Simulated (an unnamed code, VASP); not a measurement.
## Two plane-wave programs on GaN

The input POSCAR:

```
GaN
1.0
    3.1698659985      0.0000000000      0.0000000000
   -1.5849329993      2.7451844813      0.0000000000
    0.0000000000      0.0000000000      5.1850000000
Ga N
2 2
Direct
    0.3333333333      0.6666666667      0.0005580338
    0.6666666667      0.3333333333      0.5005580338
    0.3333333333      0.6666666667      0.3764419662
    0.6666666667      0.3333333333      0.8764419662
```

The input INCAR.step1:

```
SYSTEM = GaN
PREC = Accurate ; ENCUT = 520
EDIFF = 1E-5 ; ISMEAR = 0
SIGMA = 0.03 ; LREAL = .False.
LASPH = .True. ; NELM = 60
ALGO = Normal ; ISIF = 2
LWAVE = .True. ; LCHARG = .False.
GGA = PE ; NBANDS = 26
KPAR = 2
```

The input INCAR.step2:

```
SYSTEM = GaN
PREC = Accurate ; ENCUT = 520
EDIFF = 1E-6 ; ISMEAR = 0
SIGMA = 0.03 ; LREAL = .False.
LASPH = .True. ; NELM = 60
ALGO = Normal ; ISIF = 2
LWAVE = .False. ; LCHARG = .False.
GGA = PE ; LHFCALC = .True.
HFSCREEN = 0.2079 ; PRECFOCK = Normal
ISTART = 1 ; NBANDS = 26
KPAR = 2
```

File KPOINTS:

```
regular mesh
0
Gamma
  6 6 4
  0 0 0
```

Input for the unnamed code:

```yaml
crystal:
  lattice:
    - [3.1698659985, 0.0, 0.0]
    - [-1.5849329993, 2.7451844813, 0.0]
    - [0.0, 0.0, 5.185]
  atoms:
    - { symbol: Ga, position: [0.3333333333, 0.6666666667, 0.0005580338] }
    - { symbol: Ga, position: [0.6666666667, 0.3333333333, 0.5005580338] }
    - { symbol: "N", position: [0.3333333333, 0.6666666667, 0.3764419662] }
    - { symbol: "N", position: [0.6666666667, 0.3333333333, 0.8764419662] }
scf:
  occupations: { method: gaussian, width: 0.03 }
output:
  eigenstates: { kpoints: [[0, 0, 0]] }
hamiltonian:
  xc: hse06
kpoints:
  mp_grid: { grid: [6, 6, 4] }
```

Alike in both runs: task single point; functional HSE06; k mesh 6 × 6 × 4; occupations gaussian, width 0.03 eV; no spin polarisation.

|  | VASP | unnamed code |
| --- | --- | --- |
| version | VASP 6.6.1 | unnamed code |
| potentials or method | VASP PAW PBE potentials, release 64 (Ga_d, N) | scalar-relativistic, plane waves, PAW |
| plane-wave cutoff (eV) | 520 | 420 |
| valence electrons in the cell | 36 | 36 |

The unnamed code gave:

- gap on the k mesh at the Fermi level (eV): 3.24
- least direct gap on the mesh (eV): 3.24

Q: Which values does VASP return?

A: gap on the k mesh at the Fermi level (eV): 3.26; least direct gap on the mesh (eV): 3.26.

Cost of the runs:

- unnamed code: 3.7 s of wall time on 8 threads of an Intel Xeon 6975P-C (Granite Rapids), started by `dft run input.yaml --threads 8 --pin off --max-ram 16384MiB --backend cpu --events-out ev --progress --plain --runs-dir out`.

Each time is that of a single run on a shared host, so it is rough. A time includes anything else that the run computed. The unnamed code was a development build. These times show the scale of the cost.
